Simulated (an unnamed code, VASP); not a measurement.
## Mo in VASP and in the unnamed code

File INCAR:

```
SYSTEM = Mo
PREC     = Accurate       ! precision mode
ENCUT    = 600            ! plane-wave cutoff, eV
EDIFF    = 1E-7           ! SCF threshold, eV
ISMEAR   = 0              ! smearing method
SIGMA    = 0.3            ! smearing width, eV
LREAL    = .False.        ! projectors in reciprocal space
LASPH    = .True.         ! aspherical terms in the spheres
NELM     = 80             ! most SCF steps
ALGO     = Fast           ! electronic algorithm
ISIF     = 3              ! what is computed and relaxed
LWAVE    = .False.        ! write WAVECAR
LCHARG   = .False.        ! write CHGCAR
GGA      = PE             ! functional
IBRION   = 2              ! ionic algorithm
NSW      = 80             ! ionic steps
EDIFFG   = -0.005         ! ionic threshold
```

The input KPOINTS:

```
regular mesh
0
Gamma
  32 32 32
  0 0 0
```

Contents of POSCAR:

```
Mo
1.0
   -1.5800000000      1.5800000000      1.5800000000
    1.5800000000     -1.5800000000      1.5800000000
    1.5800000000      1.5800000000     -1.5800000000
Mo
1
Direct
    0.0000000000      0.0000000000      0.0000000000
```

Input for the unnamed code:

```yaml
crystal:
  lattice:
    - [-1.58, 1.58, 1.58]
    - [1.58, -1.58, 1.58]
    - [1.58, 1.58, -1.58]
  atoms:
    - { symbol: Mo, position: [0.0, 0.0, 0.0] }
scf:
  occupations: { method: gaussian, width: 0.3 }
output:
  forces: true
  stress: true
  eigenvalues: true
hamiltonian:
  xc: pbe
kpoints:
  mp_grid: { grid: [32, 32, 32] }
relax:
  f_tol: 0.005
  max_steps: 60
  cell: { stress_tol: 0.02 }
```

Alike in both runs: task relaxation of cell and atoms; functional PBE; k mesh 32 × 32 × 32; occupations gaussian, width 0.3 eV; no spin polarisation.

```csv
,VASP,unnamed code
version,VASP 6.6.1,unnamed code
potentials or method,"VASP PAW PBE potentials, release 64 (Mo_sv)","scalar-relativistic, plane waves, PAW"
plane-wave cutoff (eV),600,420
valence electrons in the cell,14,14
```

|  | VASP | unnamed code | unnamed code less VASP |
| --- | --- | --- | --- |
| gap on the k mesh at the Fermi level, each at its own relaxed structure (eV) | none | none | - |
| relaxed volume (Å³/atom) | 15.82 | 15.80 | -0.024 |
| relaxed length of the cell vector where the two differ most in proportion (Å) | 2.739 | 2.738 | -0.0014 |

A gap of «none» marks a metal or a gap that the smearing closes.

Run times:

|  | VASP | unnamed code |
| --- | --- | --- |
| wall time | not given | 8.5 s |
| run on | 1 core | 4 threads |
| processor | Intel Xeon Platinum 8259CL (Skylake/Cascade Lake) | Arm Neoverse V2 |
| launch command | `mpirun -np 1 vasp_std > vasp.out` | `dft run input.yaml --threads 4 --pin off --max-ram 10240MiB --backend cpu --events-out ev --progress --plain --runs-dir out` |

Each time is that of a single run on a host shared with other jobs, which can slow it. The unnamed code's time covers its whole relaxation, of 4 steps. The unnamed code was a development build.
